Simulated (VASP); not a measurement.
# BaMnGe (P4/nmm) in VASP: a series of runs

Runs on BaMnGe. Level: PBE. Tasks: single point.

All numbers are computed with VASP 6.6.1; they aren't measurements. Logs are shortened: lines on timing, memory, paths and dates and some standing lists are left out, and cuts for length are marked.

## Step 1: The cell of the first run

It takes space group P4/nmm (No. 129, tetragonal). Conventional cell: a = 4.521 Å, b = 4.521 Å, c = 7.906 Å, α = 90.00°, β = 90.00°, γ = 90.00°. Within 3.5 Å of Mn (site symmetry -4m2) lie 4 Ba at 2.62 Å and 4 Mn at 3.20 Å and 4 Ge at 3.35 Å. Ba (site symmetry 4mm) has 4 Mn at 2.62 Å and 4 Ge at 3.39 Å within 3.5 Å. Within 4.6 Å of Ge (site symmetry 4mm) lie 4 Mn at 3.35 Å and 6 Ba at 3.39 to 4.11 Å and 8 Ge at 4.37 to 4.52 Å.

## Step 2: Single point, PBE, collinear spin, ferromagnetic start

File INCAR:

```
SYSTEM = BaMnGe
ALGO = Normal ; EDIFF = 1E-7
ENCUT = 520 ; GGA = PE
ISIF = 2 ; ISMEAR = 0
ISPIN = 2 ; LASPH = .True.
LCHARG = .False. ; LMAXMIX = 4
LORBIT = 11 ; LREAL = .False.
LWAVE = .False. ; MAGMOM = 4.5 4.5 0 0 0 0
NBANDS = 50 ; NELM = 150
PREC = Accurate ; SIGMA = 0.05
```

File KPOINTS:

```
k-points
0
Gamma
  5 5 3
  0 0 0
```

File POSCAR:

```
BaMnGe
1.0
    4.5212000000      0.0000000000      0.0000000000
    0.0000000000      4.5212000000      0.0000000000
    0.0000000000      0.0000000000      7.9060000000
Mn Ba Ge
2 2 2
Direct
    0.0000000000      0.0000000000      0.0000000000
    0.5000000000      0.5000000000      0.0000000000
    0.0000000000      0.5000000000      0.1680000000
    0.5000000000      0.0000000000      0.8320000000
    0.0000000000      0.5000000000      0.6880000000
    0.5000000000      0.0000000000      0.3120000000
```

Potentials or basis: VASP PAW PBE potentials, release 64 (Mn_pv, Ba_sv, Ge_d).

Launch:

```
> cat potpaw_PBE.64/Mn_pv/POTCAR potpaw_PBE.64/Ba_sv/POTCAR potpaw_PBE.64/Ge_d/POTCAR > POTCAR
> mpirun -np 1 vasp_std > vasp.out
```

OUTCAR:

```text
SYSTEM = BaMnGe
   EDIFF = 1E-7
   ENCUT = 520
   GGA = PE
   ISIF = 2
   ISMEAR = 0
   ISPIN = 2
   LASPH = .True.
   LORBIT = 11
   LREAL = .False.
   NELM = 150
   PREC = Accurate

 ion  position               nearest neighbor table
   1  0.000  0.000  0.000-   3 2.62   4 2.62   3 2.62   4 2.62
   2  0.500  0.500  0.000-   3 2.62   4 2.62   4 2.62   3 2.62
   3  0.000  0.500  0.168-   1 2.62   2 2.62   1 2.62   2 2.62   6 3.39   6 3.39   6 3.39   6 3.39
                             5 3.79   4 4.16   4 4.16   4 4.16   4 4.16
   4  0.500  0.000  0.832-   1 2.62   2 2.62   2 2.62   1 2.62   5 3.39   5 3.39   5 3.39   5 3.39
                             6 3.79   3 4.16   3 4.16   3 4.16   3 4.16
   5  0.000  0.500  0.688-   4 3.39   4 3.39   4 3.39   4 3.39   3 3.79
   6  0.500  0.000  0.312-   3 3.39   3 3.39   3 3.39   3 3.39   4 3.79

  LATTYP: Found a simple tetragonal cell.
 ALAT       =     4.5212000000
 C/A-ratio  =     1.7486508007

  Lattice vectors:

 A1 = (   4.5212000000,   0.0000000000,   0.0000000000)
 A2 = (   0.0000000000,   4.5212000000,   0.0000000000)
 A3 = (   0.0000000000,   0.0000000000,   7.9060000000)

Analysis of symmetry for initial positions (statically):
=====================================================================
 Subroutine PRICEL returns:
 Original cell was already a primitive cell.

 Routine SETGRP: Setting up the symmetry group for a
 simple tetragonal supercell.

 Subroutine GETGRP returns: Found 16 space group operations
 (whereof  8 operations were pure point group operations)
 out of a pool of 16 trial point group operations.

The static configuration has the point symmetry D_2d.
 The point group associated with its full space group is D_4h.

Analysis of symmetry for dynamics (positions and initial velocities):
=====================================================================
 Subroutine PRICEL returns:
 Original cell was already a primitive cell.

 Routine SETGRP: Setting up the symmetry group for a
 simple tetragonal supercell.

 Subroutine GETGRP returns: Found 16 space group operations
 (whereof  8 operations were pure point group operations)
 out of a pool of 16 trial point group operations.

The dynamic configuration has the point symmetry D_2d.
 The point group associated with its full space group is D_4h.

Analysis of structural, dynamic, and magnetic symmetry:
=====================================================================
 Subroutine PRICEL returns:
 Original cell was already a primitive cell.

 Routine SETGRP: Setting up the symmetry group for a
 simple tetragonal supercell.

 Subroutine GETGRP returns: Found 16 space group operations
 (whereof  8 operations were pure point group operations)
[... 138 lines left out ...]

 Free energy of the ion-electron system (eV)
  ---------------------------------------------------
  ext. energy  EPLUGINS =         0.00000000
  ---------------------------------------------------
  free energy    TOTEN  =       -23.12074701 eV

  energy without entropy =      -23.11378829  energy(sigma->0) =      -23.11726765

 E-fermi :   3.7949     XC(G=0):  -9.5775

 val. band max:        3.7924619983   @ k =   0.0000   0.0000   0.0000
 cond. band min:       3.8253588774   @ k =   0.0000   0.0000   0.0000
 fundamental gap:      0.0328968791
 Fermi energy:         3.7948754268

 spin component 1

 k-point     1 :       0.0000    0.0000    0.0000
  band No.  band energies     occupation
      1     -45.5907      1.00000
      2     -45.5907      1.00000
      3     -45.5890      1.00000
      4     -45.5815      1.00000
      5     -45.5634      1.00000
      6     -45.5634      1.00000
[... 613 lines left out ...]
     48       7.8694      0.00000
     49       8.7385      0.00000
 Fermi energy:         3.7948754268

 spin component 2

 k-point     1 :       0.0000    0.0000    0.0000
  band No.  band energies     occupation
      1     -42.6145      1.00000
      2     -42.6145      1.00000
      3     -42.5816      1.00000
      4     -42.5816      1.00000
      5     -42.5177      1.00000
      6     -42.5081      1.00000
[... 613 lines left out ...]
     48       8.2617      0.00000
     49       8.7987      0.00000
 [bands above 49 left out]

------------------------ aborting loop because EDIFF is reached ----------------------------------------

  FORCE on cell =-STRESS in cart. coord.  units (eV):
  Direction    XX          YY          ZZ          XY          YZ          ZX
  --------------------------------------------------------------------------------------
  -------------------------------------------------------------------------------------
  Total       10.2356402     10.2356402     -0.4431869      0.0000000     -0.0000000      0.0000000
  in kB      101.4755345    101.4755345     -4.3937292      0.0000000     -0.0000000      0.0000000
  external PRESSURE =      66.1857800 kB  Pullay stress =       0.0000000 kB

 VOLUME and BASIS-vectors are now :
 -----------------------------------------------------------------------------
  energy-cutoff  :      520.00
  volume of cell :      161.61
      direct lattice vectors                 reciprocal lattice vectors
     4.521200000  0.000000000  0.000000000     0.221180218  0.000000000  0.000000000
     0.000000000  4.521200000  0.000000000     0.000000000  0.221180218  0.000000000
     0.000000000  0.000000000  7.906000000     0.000000000  0.000000000  0.126486213

 POSITION                                       TOTAL-FORCE (eV/Angst)
 -----------------------------------------------------------------------------------
      0.00000      0.00000      0.00000         0.000000     -0.000000     -0.000000
      2.26060      2.26060      0.00000         0.000000      0.000000     -0.000000
      0.00000      2.26060      1.32821         0.000000      0.000000      3.710110
      2.26060      0.00000      6.57779         0.000000     -0.000000     -3.710110
      0.00000      2.26060      5.43933        -0.000000     -0.000000      1.307921
      2.26060      0.00000      2.46667         0.000000     -0.000000     -1.307921
 -----------------------------------------------------------------------------------
    total drift:                                0.000000      0.000000      0.000000

  FREE ENERGIE OF THE ION-ELECTRON SYSTEM (eV)
  ---------------------------------------------------
  free  energy   TOTEN  =       -23.1207470099 eV

  energy  without entropy=      -23.1137882934  energy(sigma->0) =      -23.11726765

 total charge

# of ion       s       p       d       tot
------------------------------------------
    1        0.303   6.144   5.307  11.755
    2        0.303   6.144   5.307  11.755
    3        2.062   5.491   0.872   8.424
    4        2.062   5.491   0.872   8.424
    5        1.260   0.865   9.970  12.095
    6        1.260   0.865   9.970  12.095
--------------------------------------------------
tot          7.250  25.000  32.299  64.548

 magnetization (x)

# of ion       s       p       d       tot
------------------------------------------
    1        0.019   0.008   2.866   2.893
    2        0.019   0.008   2.866   2.893
    3        0.023   0.020  -0.064  -0.021
    4        0.023   0.020  -0.064  -0.021
    5        0.002  -0.054  -0.001  -0.053
    6        0.002  -0.054  -0.001  -0.053
--------------------------------------------------
tot          0.088  -0.053   5.603   5.638
```

It took 4.9 min on 1 thread of Intel Xeon 8481C, shared host; peak memory 0.41 GiB.

Results:

```
Free energy                                           : -23.1207 eV
Pressure                                              : 6.6 GPa
Largest force                                         : 3.710 eV/Å
Net moment                                            : 5.59 μB per cell
Site moments                                          : Mn +2.89; Ba -0.02; Ge -0.05 μB
Valence electrons inside the program's atomic spheres : Mn 11.76; Ba 8.42; Ge 12.10
```

Forces in eV/Å, atoms in the order of the input:
```
Mn   0.000  0.000  0.000
Mn   0.000  0.000  0.000
Ba   0.000  0.000  3.710
Ba   0.000  0.000 -3.710
Ge   0.000  0.000  1.308
Ge   0.000  0.000 -1.308
```

Levels at points of the mesh, in eV from the Fermi level:
Spin up:
| k point | band 36 | band 37 | band 38 | band 39 | band 40 | band 41 | band 42 | band 43 | band 44 | band 45 |
| --- | --- | --- | --- | --- | --- | --- | --- | --- | --- | --- |
| (0.00, 0.00, 0.00) | -2.01 | -1.19 | -0.15 | 0.03 | 0.55 | 0.55 | 0.79 | 0.79 | 0.94 | 1.31 |
Spin down:
```
           k point  band 30  band 31  band 32  band 33  band 34  band 35  band 36  band 37  band 38  band 39
(0.00, 0.00, 0.00)    -1.34    -0.64    -0.24    -0.24     0.00     0.25     0.25     0.99     0.99     1.12
```

Caveat: the stress differs along the axes, from -0 to 10 GPa; spin-orbit coupling is left out, which moves the levels of the heavy elements; forces of over 1 eV/Å act on the atoms, so gaps and moduli don't describe the material at rest.

## Step 3: Single point, PBE, collinear spin, antiferromagnetic start

File INCAR:

```
PREC = Accurate
ENCUT = 520
EDIFF = 1E-7
ISMEAR = 0
SIGMA = 0.05
LREAL = F
LASPH = T
NELM = 150
ALGO = Normal
ISIF = 2
LWAVE = F
LCHARG = F
ISPIN = 2
MAGMOM = 1.8 -1.8 0 0 0 0
LORBIT = 11
LMAXMIX = 4
GGA = PE
NBANDS = 50
```

File KPOINTS:

```
regular mesh
0
Gamma
  5 5 3
```

POSCAR is that of step 2.

Potentials or basis: VASP PAW PBE potentials, release 64 (Mn_pv, Ba_sv, Ge_d).

Launch:

```
> cat potpaw_PBE.64/Mn_pv/POTCAR potpaw_PBE.64/Ba_sv/POTCAR potpaw_PBE.64/Ge_d/POTCAR > POTCAR
> mpirun -np 1 vasp_std > vasp.out
```

OUTCAR:

```text
PREC = Accurate
   ENCUT = 520
   EDIFF = 1E-7
   ISMEAR = 0
   LREAL = F
   LASPH = T
   NELM = 150
   ISIF = 2
   ISPIN = 2
   LORBIT = 11
   GGA = PE

 ion  position               nearest neighbor table
   1  0.000  0.000  0.000-   3 2.62   4 2.62   3 2.62   4 2.62
   2  0.500  0.500  0.000-   3 2.62   4 2.62   4 2.62   3 2.62
   3  0.000  0.500  0.168-   1 2.62   2 2.62   1 2.62   2 2.62   6 3.39   6 3.39   6 3.39   6 3.39
                             5 3.79   4 4.16   4 4.16   4 4.16   4 4.16
   4  0.500  0.000  0.832-   1 2.62   2 2.62   2 2.62   1 2.62   5 3.39   5 3.39   5 3.39   5 3.39
                             6 3.79   3 4.16   3 4.16   3 4.16   3 4.16
   5  0.000  0.500  0.688-   4 3.39   4 3.39   4 3.39   4 3.39   3 3.79
   6  0.500  0.000  0.312-   3 3.39   3 3.39   3 3.39   3 3.39   4 3.79

  LATTYP: Found a simple tetragonal cell.
 ALAT       =     4.5212000000
 C/A-ratio  =     1.7486508007

  Lattice vectors:

 A1 = (   4.5212000000,   0.0000000000,   0.0000000000)
 A2 = (   0.0000000000,   4.5212000000,   0.0000000000)
 A3 = (   0.0000000000,   0.0000000000,   7.9060000000)

Analysis of symmetry for initial positions (statically):
=====================================================================
 Subroutine PRICEL returns:
 Original cell was already a primitive cell.

 Routine SETGRP: Setting up the symmetry group for a
 simple tetragonal supercell.

 Subroutine GETGRP returns: Found 16 space group operations
 (whereof  8 operations were pure point group operations)
 out of a pool of 16 trial point group operations.

The static configuration has the point symmetry D_2d.
 The point group associated with its full space group is D_4h.

Analysis of symmetry for dynamics (positions and initial velocities):
=====================================================================
 Subroutine PRICEL returns:
 Original cell was already a primitive cell.

 Routine SETGRP: Setting up the symmetry group for a
[... 174 lines left out ...]

 spin component 1

 k-point     1 :       0.0000    0.0000    0.0000
  band No.  band energies     occupation
      1     -45.7012      1.00000
      2     -45.5809      1.00000
      3     -45.5809      1.00000
      4     -42.6510      1.00000
      5     -42.6510      1.00000
      6     -42.5091      1.00000
[... 613 lines left out ...]
     48       8.1419      0.00000
     49       8.7483      0.00000
 Fermi energy:         3.6419100717

 spin component 2

 k-point     1 :       0.0000    0.0000    0.0000
  band No.  band energies     occupation
      1     -45.7012      1.00000
      2     -45.5809      1.00000
      3     -45.5809      1.00000
      4     -42.6510      1.00000
      5     -42.6510      1.00000
      6     -42.5091      1.00000
[... 613 lines left out ...]
     48       8.1419      0.00000
     49       8.7483      0.00000
 [bands above 49 left out]

------------------------ aborting loop because EDIFF is reached ----------------------------------------

  FORCE on cell =-STRESS in cart. coord.  units (eV):
  Direction    XX          YY          ZZ          XY          YZ          ZX
  --------------------------------------------------------------------------------------
  -------------------------------------------------------------------------------------
  Total       10.3560231     10.3560231      0.9501155      0.0000000      0.0000000      0.0000000
  in kB      102.6690030    102.6690030      9.4193887      0.0000000      0.0000000      0.0000000
  external PRESSURE =      71.5857983 kB  Pullay stress =       0.0000000 kB

 VOLUME and BASIS-vectors are now :
 -----------------------------------------------------------------------------
  energy-cutoff  :      520.00
  volume of cell :      161.61
      direct lattice vectors                 reciprocal lattice vectors
     4.521200000  0.000000000  0.000000000     0.221180218  0.000000000  0.000000000
     0.000000000  4.521200000  0.000000000     0.000000000  0.221180218  0.000000000
     0.000000000  0.000000000  7.906000000     0.000000000  0.000000000  0.126486213

 POSITION                                       TOTAL-FORCE (eV/Angst)
 -----------------------------------------------------------------------------------
      0.00000      0.00000      0.00000        -0.000000      0.000000      0.000000
      2.26060      2.26060      0.00000         0.000000      0.000000      0.000000
      0.00000      2.26060      1.32821        -0.000000     -0.000000      4.513755
      2.26060      0.00000      6.57779         0.000000      0.000000     -4.513755
      0.00000      2.26060      5.43933         0.000000     -0.000000      1.462379
      2.26060      0.00000      2.46667        -0.000000      0.000000     -1.462379
 -----------------------------------------------------------------------------------
    total drift:                                0.000000      0.000000      0.000000

  FREE ENERGIE OF THE ION-ELECTRON SYSTEM (eV)
  ---------------------------------------------------
  free  energy   TOTEN  =       -23.0548412756 eV

  energy  without entropy=      -23.0496863387  energy(sigma->0) =      -23.05226381

 total charge

# of ion       s       p       d       tot
------------------------------------------
    1        0.303   6.150   5.299  11.752
    2        0.303   6.150   5.299  11.752
    3        2.055   5.500   0.878   8.433
    4        2.055   5.500   0.878   8.433
    5        1.255   0.874   9.969  12.099
    6        1.255   0.874   9.969  12.099
--------------------------------------------------
tot          7.228  25.049  32.291  64.568

 magnetization (x)

# of ion       s       p       d       tot
------------------------------------------
    1        0.065   0.036   2.864   2.966
    2       -0.065  -0.036  -2.864  -2.966
    3        0.000   0.000   0.000   0.000
    4        0.000   0.000   0.000   0.000
    5        0.000   0.000   0.000   0.000
    6        0.000   0.000   0.000   0.000
--------------------------------------------------
tot          0.000   0.000  -0.000  -0.000
```

Wall time 5.2 min (1 thread of Intel Xeon 8481C, shared host); peak memory 0.42 GiB.

Results:

```
Free energy                                           : -23.0548 eV
Pressure                                              : 7.2 GPa
Largest force                                         : 4.514 eV/Å
Band gap on the k mesh                                : zero (filled and empty bands overlap)
Net moment                                            : 0.00 μB per cell
Site moments                                          : Mn +2.97, -2.97; Ba +0.00; Ge +0.00 μB
Valence electrons inside the program's atomic spheres : Mn 11.75; Ba 8.43; Ge 12.10
```

Forces in eV/Å, atoms in the order of the input:
```
Mn   0.000  0.000  0.000
Mn   0.000  0.000  0.000
Ba   0.000  0.000  4.514
Ba   0.000  0.000 -4.514
Ge   0.000  0.000  1.462
Ge   0.000  0.000 -1.462
```

Stress tensor (GPa, compression positive):
```
10.27  0.00  0.00
 0.00 10.27  0.00
 0.00  0.00  0.94
```

Levels at points of the mesh, in eV from the Fermi level:
Spin up:
```csv
k point,band 33,band 34,band 35,band 36,band 37,band 38,band 39,band 40,band 41,band 42
"(0.00, 0.00, 0.00)",-1.07,-0.75,0.09,0.09,0.39,0.84,0.92,0.92,1.14,1.14
```
Spin down:
| k point | band 33 | band 34 | band 35 | band 36 | band 37 | band 38 | band 39 | band 40 | band 41 | band 42 |
| --- | --- | --- | --- | --- | --- | --- | --- | --- | --- | --- |
| (0.00, 0.00, 0.00) | -1.07 | -0.75 | 0.09 | 0.09 | 0.39 | 0.84 | 0.92 | 0.92 | 1.14 | 1.14 |

Caveat: the stress differs along the axes, from 1 to 10 GPa; the antiferromagnetic order is the one typed at the start, and another may lie lower; spin-orbit coupling is left out, which moves the levels of the heavy elements; forces of over 1 eV/Å act on the atoms, so gaps and moduli don't describe the material at rest.

The gap in the log of VASP goes by the Fermi energy; the results here count the filled bands.